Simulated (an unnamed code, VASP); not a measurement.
One calculation of ScAl3As4, two programs

```
CELL_PARAMETERS angstrom
5.58072 0.00000 0.00000
-2.79036 4.83304 0.00000
0.00000 0.00000 6.90825
ATOMIC_POSITIONS crystal
Sc 0.33333 0.66667 0.98803
Al 0.50222 0.49778 0.33644
Al 0.50222 0.00445 0.33644
Al 0.99555 0.49778 0.33644
As 0.51552 0.48448 0.69713
As 0.51552 0.03105 0.69713
As 0.96895 0.48448 0.69713
As 0.00000 0.00000 0.19990
```

Alike in both runs: functional PBE; k mesh 4 × 4 × 3; occupations gaussian, width 0.2 eV; no spin polarisation.

The unnamed code relaxed the structure, and its values are those at the end. VASP's run is a single point on that final structure, the one shown.

```csv
,VASP,unnamed code
version,VASP 6.6.1,unnamed code
potentials or method,"VASP PAW PBE potentials, release 64 (Sc_sv, Al, As)","scalar-relativistic, plane waves, PAW"
plane-wave cutoff (eV),500,420
valence electrons in the cell,40,80
```

The unnamed code gave:

```
gap on the k mesh at the Fermi level (eV) : none
pressure (GPa)                            : 0.0
rms of the force components (eV/Å)        : 0.022
```

Problem. Estimate VASP's values.

Solution. gap on the k mesh at the Fermi level (eV): none; pressure (GPa): 0.2; rms of the force components (eV/Å): 0.027.

A gap of «none» marks a metal or a gap that the smearing closes. With one functional, cell and mesh, what is left measures potentials, basis and numerics. VASP's potentials hold 40 valence electrons a cell and the unnamed code's 80, so a difference there can come from the potentials and not from the codes.

How long it took:

- unnamed code: 163 s of wall time on 1 thread of an Arm Neoverse N1, started by `dft run input.yaml --threads 1 --pin off --max-ram 2560MiB --backend cpu --events-out ev --progress --plain --runs-dir out`.

Each run was timed once on a shared host, so it is rough. The unnamed code's time covers its whole relaxation, of 12 steps. The unnamed code was a development build. These times show the scale of the cost.
